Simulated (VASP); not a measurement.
Write the native input for VASP 6.6.1 that does the following.

```yaml
Task: single point
Functional: revPBE
Potentials_or_basis: VASP PAW PBE potentials, release 64 (Fe)
Cutoff: 520 eV
k_mesh: 17 × 17 × 17
Occupations: fermi-dirac, width 0.1 eV
Spin: no spin polarisation
Dipole_correction: no
Further_INCAR_settings: ALGO = Normal; EDIFF = 1e-06; NBANDS = 10
```

The structure of Fe lies in POSCAR:

```
Fe
1.0
    0.0000000000      1.7794436300      1.7794436300
    1.7794436300      0.0000000000      1.7794436300
    1.7794436300      1.7794436300      0.0000000000
Fe
1
Direct
    0.0000000000      0.0000000000      0.0000000000
```

This cell differs from its parent crystal: volume scaled by 1.08.

The input as run:

INCAR

```
  PREC = Accurate
  ENCUT = 520
  EDIFF = 1E-6
  ISMEAR = -1
  SIGMA = 0.1
  LREAL = F
  LASPH = T
  NELM = 80
  ALGO = Normal
  ISIF = 2
  LWAVE = F
  LCHARG = F
  GGA = RE
  NBANDS = 10
```

KPOINTS

```
Automatic mesh
0
Gamma
  17 17 17
```

Potentials or basis: VASP PAW PBE potentials, release 64 (Fe).

The run is started by

```console
$ cat potpaw_PBE.64/Fe/POTCAR > POTCAR
$ mpirun -np 1 vasp_std > vasp.out
```

Results of the run:

| Property | Result |
| --- | --- |
| Pressure | -17.4 GPa |
| Band gap on the k mesh | zero (band 4 reaches 6.93 eV, above the bottom of band 5 at 5.21 eV) |

Caveat: the PAW data sets were made with another functional, which shifts forces and pressure a little; the run has no spin polarisation.

It took 8.7 s on 1 thread of Intel(R) Xeon(R) Platinum 8559C (Emerald Rapids) (shared host), peak memory 0.13 GiB.
